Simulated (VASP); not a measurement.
# Hg (Pm-3m) in VASP: a series of runs

Hg is run at these levels: BLYP; tasks: single point.

All numbers are computed with VASP 6.6.1; they aren't measurements. Logs are shortened: lines on timing, memory, paths and dates and some standing lists are left out, and cuts for length are marked.

## (1) The cell of the first run

Symmetry: Pm-3m, No. 221, cubic system. Conventional cell: a = 4.758 Å, b = 4.758 Å, c = 4.758 Å, α = 90.00°, β = 90.00°, γ = 90.00°.

## (2) Single point, BLYP (107.69 Å³/atom)

INCAR reads:

```
SYSTEM = Hg
PREC = Accurate ; ENCUT = 500
EDIFF = 1E-6 ; ISMEAR = -1
SIGMA = 0.1 ; LREAL = .FALSE.
LASPH = .TRUE. ; NELM = 120
ALGO = Normal ; ISIF = 2
LWAVE = .FALSE. ; LCHARG = .FALSE.
GGA = B5 ; ALDAX = 1.0
AGGAX = 1.0 ; AGGAC = 1.0
ALDAC = 0.0 ; NBANDS = 12
GGA_COMPAT = .FALSE.
```

KPOINTS reads:

```
Automatic mesh
0
G
  8 8 8
  0 0 0
```

POSCAR reads:

```
Hg
1.0
    4.7576820151      0.0000000000      0.0000000000
    0.0000000000      4.7576820151      0.0000000000
    0.0000000000      0.0000000000      4.7576820151
Hg
1
Direct
    0.0000000000      0.0000000000      0.0000000000
```

Potentials or basis: VASP PAW PBE potentials, release 64 (Hg).

Run with:

```
cat potpaw_PBE.64/Hg/POTCAR > POTCAR
mpirun -np 1 vasp_std > vasp.out
```

OUTCAR:

```text
SYSTEM = Hg
   PREC = Accurate
   ENCUT = 500
   EDIFF = 1E-6
   ISMEAR = -1
   LREAL = .FALSE.
   LASPH = .TRUE.
   NELM = 120
   ISIF = 2
   GGA = B5

 ion  position               nearest neighbor table
   1  0.000  0.000  0.000-

  LATTYP: Found a simple cubic cell.
 ALAT       =     4.7576820151

  Lattice vectors:

 A1 = (   4.7576820151,   0.0000000000,   0.0000000000)
 A2 = (   0.0000000000,   4.7576820151,   0.0000000000)
 A3 = (   0.0000000000,   0.0000000000,   4.7576820151)

Analysis of symmetry for initial positions (statically):
=====================================================================
 Subroutine PRICEL returns:
 Original cell was already a primitive cell.

 Routine SETGRP: Setting up the symmetry group for a
 simple cubic supercell.

 Subroutine GETGRP returns: Found 48 space group operations
 (whereof 48 operations were pure point group operations)
 out of a pool of 48 trial point group operations.

The static configuration has the point symmetry O_h .

Analysis of symmetry for dynamics (positions and initial velocities):
=====================================================================
 Subroutine PRICEL returns:
 Original cell was already a primitive cell.

 Routine SETGRP: Setting up the symmetry group for a
 simple cubic supercell.

 Subroutine GETGRP returns: Found 48 space group operations
 (whereof 48 operations were pure point group operations)
 out of a pool of 48 trial point group operations.

The dynamic configuration has the point symmetry O_h .

 Subroutine INISYM returns: Found 48 space group operations
 (whereof 48 operations are pure point group operations),
 and found     1 'primitive' translations

----------------------------------------------------------------------------------------

                                     Primitive cell

  volume of cell :     107.6927

  direct lattice vectors                    reciprocal lattice vectors
     4.757682015  0.000000000  0.000000000     0.210186388  0.000000000  0.000000000
     0.000000000  4.757682015  0.000000000     0.000000000  0.210186388  0.000000000
     0.000000000  0.000000000  4.757682015     0.000000000  0.000000000  0.210186388

  length of vectors
     4.757682015  4.757682015  4.757682015     0.210186388  0.210186388  0.210186388

  position of ions in fractional coordinates (direct lattice)
     0.000000000  0.000000000  0.000000000

  ion indices of the primitive-cell ions
   primitive index   ion index
                 1           1

----------------------------------------------------------------------------------------

 KPOINTS: Automatic mesh

Automatic generation of k-mesh.
 Grid dimensions read from file:
 generate k-points for:    8    8    8

 Generating k-lattice:

  Cartesian coordinates                     Fractional coordinates (reciprocal lattice)
     0.026273299  0.000000000  0.000000000     0.125000000  0.000000000  0.000000000
     0.000000000  0.026273299  0.000000000     0.000000000  0.125000000  0.000000000
     0.000000000  0.000000000  0.026273299     0.000000000  0.000000000  0.125000000

  Length of vectors
     0.026273299  0.026273299  0.026273299

  Shift w.r.t. Gamma in fractional coordinates (k-lattice)
     0.000000000  0.000000000  0.000000000

 Subroutine IBZKPT returns following result:
 ===========================================

 Found     35 irreducible k-points:

 Following reciprocal coordinates:
            Coordinates               Weight
  0.000000  0.000000  0.000000      1.000000
  0.125000  0.000000  0.000000      6.000000
  0.250000  0.000000  0.000000      6.000000
  0.375000  0.000000  0.000000      6.000000
  0.500000  0.000000  0.000000      3.000000
  0.125000  0.125000  0.000000     12.000000
[... 16 lines left out ...]
  0.375000  0.375000  0.125000     24.000000
  0.500000  0.375000  0.125000     24.000000
 [... further k-points ...]
   k-points           NKPTS =     35   k-points in BZ     NKDIM =     35   number of bands    NBANDS=     12
   number of dos      NEDOS =    301   number of ions     NIONS =      1
   total plane-waves  NPLWV =  46656
   dimension x,y,z NGX =    36 NGY =   36 NGZ =   36
   dimension x,y,z NGXF=    72 NGYF=   72 NGZF=   72
   ions per type =               1
   NGX,Y,Z   is equivalent  to a cutoff of  12.58, 12.58, 12.58 a.u.
   NGXF,Y,Z  is equivalent  to a cutoff of  25.16, 25.16, 25.16 a.u.
 SYSTEM =  Hg
   PREC   = accura    normal or accurate (medium, high low for compatibility)
   ISTART =      0    job   : 0-new  1-cont  2-samecut
   ICHARG =      2    charge: 1-file 2-atom 10-const
   ISPIN  =      1    spin polarized calculation?
   LNONCOLLINEAR =      F non collinear calculations
   LSORBIT =      F    spin-orbit coupling
   LASPH  =      T    aspherical Exc in radial PAW
   ENCUT  =  500.0 eV  36.75 Ry    6.06 a.u.   8.67  8.67  8.67*2*pi/ulx,y,z
   NELM   =    120;   NELMIN=  2; NELMDL= -5     # of ELM steps
   EDIFF  = 0.1E-05   stopping-criterion for ELM
   LREAL  =      F    real-space projection
   EDIFFG = 0.1E-04   stopping-criterion for IOM
   NSW    =      0    number of steps for IOM
   IBRION =     -1    ionic relax: 0-MD 1-quasi-New 2-CG
   NFREE  =      0    steps in history (QN), initial steepest desc. (CG)
   ISIF   =      2    stress and relaxation
   ISYM   =      2    0-nonsym 1-usesym 2-fastsym
   POTIM  = 0.5000    time-step for ionic-motion
   TEBEG  =    0.0;   TEEND  =   0.0 temperature during run
   PSTRESS=    0.0 pullay stress
   NELECT =      12.0000    total number of electrons
   NUPDOWN=      -1.0000    fix difference up-down
   EMIN   =  10.00;   EMAX   =-10.00  energy-range for DOS
   EFERMI =   0.00;   METHOD = LEGACY
   ISMEAR =    -1;   SIGMA  =   0.10  broadening in eV -4-tet -1-fermi 0-gaus
   EFERMI_NEDOS =   21; number of points for ismear=-14 and -15
   IALGO  =     38    algorithm
   IMIX   =      4    mixing-type and parameters
     AMIX     =   0.40;   BMIX     =  1.00
     AMIX_MAG =   1.60;   BMIX_MAG =  1.00
  volume/ion in A,a.u.               =     107.69       726.75
  Fermi-wavevector in a.u.,A,eV,Ry     =   0.787783  1.488694  8.443800  0.620602
  Thomas-Fermi vector in A             =   1.892593
   LORBIT       =      0    0 simple, 1 ext, 2 COOP (PROOUT), +10 PAW based schemes
   GGA     = B5    functional components
   LHFCALC =     F    Hartree Fock is set to
   AEXX    =    0.0000 exact exchange contribution
   IVDW    =     0    specifies the selected vdW correction
   LEPSILON=     F    determine dielectric tensor
   LRPA    =     F    only Hartree local field effects (RPA)
 non-spin polarized calculation
  energy-cutoff  :      500.00
  volume of cell :      107.69
 maximum number of plane-waves:      2800
 NGX is ok and might be reduce to    36

 number of electron      12.0000004 magnetization

 Free energy of the ion-electron system (eV)
  ---------------------------------------------------
  ext. energy  EPLUGINS =         0.00000000
  ---------------------------------------------------
  free energy    TOTEN  =        -0.00735877 eV

  energy without entropy =       -0.00735876  energy(sigma->0) =       -0.00735877

 E-fermi :  -2.7480     XC(G=0):  -4.1884

 val. band max:       -4.5935568292   @ k =   0.5000   0.5000   0.5000
 cond. band min:      -0.9009708610   @ k =   0.5000   0.0000   0.0000
 fundamental gap:      3.6925859682
 Fermi energy:        -2.7480284922

 k-point     1 :       0.0000    0.0000    0.0000
  band No.  band energies     occupation
      1      -8.2520      2.00000
      2      -8.2520      2.00000
      3      -8.1758      2.00000
      4      -8.1758      2.00000
      5      -8.1758      2.00000
      6      -5.8966      2.00000
      7       2.1870      0.00000
      8       2.1870      0.00000
      9       2.1870      0.00000
     10       3.0234      0.00000
     11       5.2588      0.00000
     12       5.2588      0.00000

 k-point     2 :       0.1250    0.0000    0.0000
  band No.  band energies     occupation
      1      -8.2515      2.00000
      2      -8.2425      2.00000
      3      -8.1789      2.00000
      4      -8.1789      2.00000
      5      -8.1755      2.00000
      6      -5.8392      2.00000
      7       1.3090      0.00000
      8       2.2582      0.00000
      9       2.2582      0.00000
     10       3.5334      0.00000
     11       5.3463      0.00000
     12       5.9376      0.00000

 k-point     3 :       0.2500    0.0000    0.0000
  band No.  band energies     occupation
      1      -8.2502      2.00000
      2      -8.2202      2.00000
      3      -8.1863      2.00000
      4      -8.1863      2.00000
      5      -8.1749      2.00000
      6      -5.6862      2.00000
      7       0.2006      0.00000
      8       2.4463      0.00000
      9       2.4463      0.00000
     10       3.9937      0.00000
     11       5.6059      0.00000
     12       7.1888      0.00000

 k-point     4 :       0.3750    0.0000    0.0000
  band No.  band energies     occupation
      1      -8.2489      2.00000
      2      -8.1986      2.00000
      3      -8.1936      2.00000
      4      -8.1936      2.00000
      5      -8.1743      2.00000
      6      -5.5064      2.00000
      7      -0.6023      0.00000
      8       2.6644      0.00000
      9       2.6644      0.00000
     10       4.4425      0.00000
     11       6.0170      0.00000
     12       6.5804      0.00000

 k-point     5 :       0.5000    0.0000    0.0000
  band No.  band energies     occupation
      1      -8.2484      2.00000
      2      -8.1967      2.00000
      3      -8.1967      2.00000
      4      -8.1897      2.00000
      5      -8.1741      2.00000
      6      -5.4214      2.00000
      7      -0.9010      0.00000
      8       2.7670      0.00000
      9       2.7670      0.00000
     10       4.7292      0.00000
     11       6.1175      0.00000
     12       6.3575      0.00000
[... 228 lines left out ...]
      1      -8.2204      2.00000
      2      -8.2066      2.00000
      3      -8.1963      2.00000
      4      -8.1880      2.00000
      5      -8.1798      2.00000
      6      -5.2587      2.00000
      7      -0.2210      0.00000
      8       0.8761      0.00000
      9       2.1970      0.00000
     10       4.4555      0.00000
     11       5.9370      0.00000
     12       6.5359      0.00000

 k-point    22 :       0.5000    0.2500    0.1250
  band No.  band energies     occupation
      1      -8.2194      2.00000
      2      -8.2101      2.00000
      3      -8.1995      2.00000
      4      -8.1877      2.00000
      5      -8.1708      2.00000
      6      -5.1783      2.00000
      7      -0.5102      0.00000
      8       1.0026      0.00000
      9       2.3133      0.00000
     10       4.1398      0.00000
     11       5.7806      0.00000
     12       6.5357      0.00000

 k-point    23 :       0.3750    0.3750    0.1250
  band No.  band energies     occupation
      1      -8.2160      2.00000
      2      -8.2125      2.00000
      3      -8.1956      2.00000
      4      -8.1954      2.00000
      5      -8.1625      2.00000
      6      -5.0943      2.00000
      7      -0.0004      0.00000
      8       0.1362      0.00000
      9       2.4226      0.00000
     10       3.6261      0.00000
     11       6.1740      0.00000
     12       6.5928      0.00000

 k-point    24 :       0.5000    0.3750    0.1250
  band No.  band energies     occupation
      1      -8.2197      2.00000
      2      -8.2105      2.00000
      3      -8.1985      2.00000
      4      -8.1951      2.00000
      5      -8.1542      2.00000
      6      -5.0174      2.00000
      7      -0.2288      0.00000
      8       0.2097      0.00000
      9       2.5327      0.00000
     10       3.2945      0.00000
     11       6.1462      0.00000
     12       6.5749      0.00000

 [... further k-points ...]
[... 5 lines left out ...]
  --------------------------------------------------------------------------------------
  -------------------------------------------------------------------------------------
  Total        0.0144421      0.0144421      0.0144421     -0.0000000      0.0000000     -0.0000000
  in kB        0.2148601      0.2148601      0.2148601     -0.0000000      0.0000000     -0.0000000
  external PRESSURE =       0.2148601 kB  Pullay stress =       0.0000000 kB

 VOLUME and BASIS-vectors are now :
 -----------------------------------------------------------------------------
  energy-cutoff  :      500.00
  volume of cell :      107.69
      direct lattice vectors                 reciprocal lattice vectors
     4.757682015  0.000000000  0.000000000     0.210186388  0.000000000  0.000000000
     0.000000000  4.757682015  0.000000000     0.000000000  0.210186388  0.000000000
     0.000000000  0.000000000  4.757682015     0.000000000  0.000000000  0.210186388

 POSITION                                       TOTAL-FORCE (eV/Angst)
 -----------------------------------------------------------------------------------
      0.00000      0.00000      0.00000         0.000000      0.000000      0.000000
 -----------------------------------------------------------------------------------
    total drift:                                0.000000     -0.000000     -0.000000

  FREE ENERGIE OF THE ION-ELECTRON SYSTEM (eV)
  ---------------------------------------------------
  free  energy   TOTEN  =        -0.0073587660 eV

  energy  without entropy=       -0.0073587641  energy(sigma->0) =       -0.00735877
```

Wall time 29 s (1 thread of Intel Xeon (Emerald Rapids), shared host); peak memory 0.22 GiB.

What came out:

```
Free energy            : -0.0074 eV
Pressure               : 0.0 GPa
Band gap on the k mesh : 3.69 eV (least direct gap 4.52 eV)
```

Caveat: the nearest neighbours stand farther apart than a usual bond; the PAW data sets were made with another functional, which shifts forces and pressure a little; spin-orbit coupling is left out, which moves the levels of the heavy elements.

## (3) Single point, BLYP (94.77 Å³/atom)

This run uses another cell than the first one, of 94.77 Å³/atom.

INCAR reads:

```
PREC     = Accurate       # precision mode
ENCUT    = 500            # plane-wave cutoff, eV
EDIFF    = 1E-6           # SCF threshold, eV
ISMEAR   = -1             # smearing method
SIGMA    = 0.1            # smearing width, eV
LREAL    = F              # projectors in reciprocal space
LASPH    = T              # aspherical terms in the spheres
NELM     = 120            # most SCF steps
ALGO     = Normal         # electronic algorithm
ISIF     = 2              # what is computed and relaxed
LWAVE    = F              # write WAVECAR
LCHARG   = T              # write CHGCAR
GGA      = B5             # functional
ALDAX    = 1.0          
AGGAX    = 1.0          
AGGAC    = 1.0          
ALDAC    = 0.0          
LELF     = T              # ELF
LVHAR    = T            
NBANDS   = 12             # bands
GGA_COMPAT= F
```

KPOINTS reads:

```
regular mesh
0
Gamma
  8 8 8
```

POSCAR reads:

```
Hg
1.0
    4.5592104161      0.0000000000      0.0000000000
    0.0000000000      4.5592104161      0.0000000000
    0.0000000000      0.0000000000      4.5592104161
Hg
1
Direct
    0.0000000000      0.0000000000      0.0000000000
```

Potentials or basis: VASP PAW PBE potentials, release 64 (Hg).

Run with:

```
cat potpaw_PBE.64/Hg/POTCAR > POTCAR
mpirun -np 1 vasp_std > vasp.out
```

OUTCAR:

```text
PREC = Accurate
   ENCUT = 500
   EDIFF = 1E-6
   ISMEAR = -1
   LREAL = F
   LASPH = T
   NELM = 120
   ISIF = 2
   GGA = B5

 ion  position               nearest neighbor table
   1  0.000  0.000  0.000-

  LATTYP: Found a simple cubic cell.
 ALAT       =     4.5592104161

  Lattice vectors:

 A1 = (   4.5592104161,   0.0000000000,   0.0000000000)
 A2 = (   0.0000000000,   4.5592104161,   0.0000000000)
 A3 = (   0.0000000000,   0.0000000000,   4.5592104161)

Analysis of symmetry for initial positions (statically):
=====================================================================
 Subroutine PRICEL returns:
 Original cell was already a primitive cell.

 Routine SETGRP: Setting up the symmetry group for a
 simple cubic supercell.

 Subroutine GETGRP returns: Found 48 space group operations
 (whereof 48 operations were pure point group operations)
 out of a pool of 48 trial point group operations.

The static configuration has the point symmetry O_h .

Analysis of symmetry for dynamics (positions and initial velocities):
=====================================================================
[... 159 lines left out ...]
 cond. band min:      -0.8566587951   @ k =   0.5000   0.0000   0.0000
 fundamental gap:      3.3306558983
 Fermi energy:        -2.5434925755

 k-point     1 :       0.0000    0.0000    0.0000
  band No.  band energies     occupation
      1      -8.0738      2.00000
      2      -8.0738      2.00000
      3      -7.9637      2.00000
      4      -7.9637      2.00000
      5      -7.9637      2.00000
      6      -5.8746      2.00000
      7       2.6844      0.00000
      8       2.6844      0.00000
      9       2.6844      0.00000
     10       3.6699      0.00000
     11       5.8484      0.00000
     12       5.8484      0.00000
[... 331 lines left out ...]
 k-point    24 :       0.5000    0.3750    0.1250
  band No.  band energies     occupation
      1      -8.0290      2.00000
      2      -8.0156      2.00000
      3      -7.9970      2.00000
      4      -7.9920      2.00000
      5      -7.9340      2.00000
      6      -4.7442      2.00000
      7      -0.0856      0.00000
      8       0.4324      0.00000
      9       3.1325      0.00000
     10       3.6570      0.00000
     11       6.7803      0.00000
     12       7.3184      0.00000

 [... further k-points ...]
[... 5 lines left out ...]
  --------------------------------------------------------------------------------------
  -------------------------------------------------------------------------------------
  Total        0.0173552      0.0173552      0.0173552     -0.0000000      0.0000000      0.0000000
  in kB        0.2934068      0.2934068      0.2934068     -0.0000000      0.0000000      0.0000000
  external PRESSURE =       0.2934068 kB  Pullay stress =       0.0000000 kB

 VOLUME and BASIS-vectors are now :
 -----------------------------------------------------------------------------
  energy-cutoff  :      500.00
  volume of cell :       94.77
      direct lattice vectors                 reciprocal lattice vectors
     4.559210416  0.000000000  0.000000000     0.219336225  0.000000000  0.000000000
     0.000000000  4.559210416  0.000000000     0.000000000  0.219336225  0.000000000
     0.000000000  0.000000000  4.559210416     0.000000000  0.000000000  0.219336225

 POSITION                                       TOTAL-FORCE (eV/Angst)
 -----------------------------------------------------------------------------------
      0.00000      0.00000      0.00000         0.000000      0.000000      0.000000
 -----------------------------------------------------------------------------------
    total drift:                                0.000000     -0.000000     -0.000000

  FREE ENERGIE OF THE ION-ELECTRON SYSTEM (eV)
  ---------------------------------------------------
  free  energy   TOTEN  =        -0.0035141218 eV

  energy  without entropy=       -0.0035141143  energy(sigma->0) =       -0.00351412
```

Wall time 40 s (1 thread of Intel Xeon 8481C, shared host); peak memory 0.21 GiB.

Results:

```yaml
Free_energy: -0.0035 eV
Pressure: 0.0 GPa
Band_gap_on_the_k_mesh: 3.33 eV (least direct gap 4.40 eV)
```

Caveat: the PAW data sets were made with another functional, which shifts forces and pressure a little; spin-orbit coupling is left out, which moves the levels of the heavy elements.

[end of part 1 of 2]
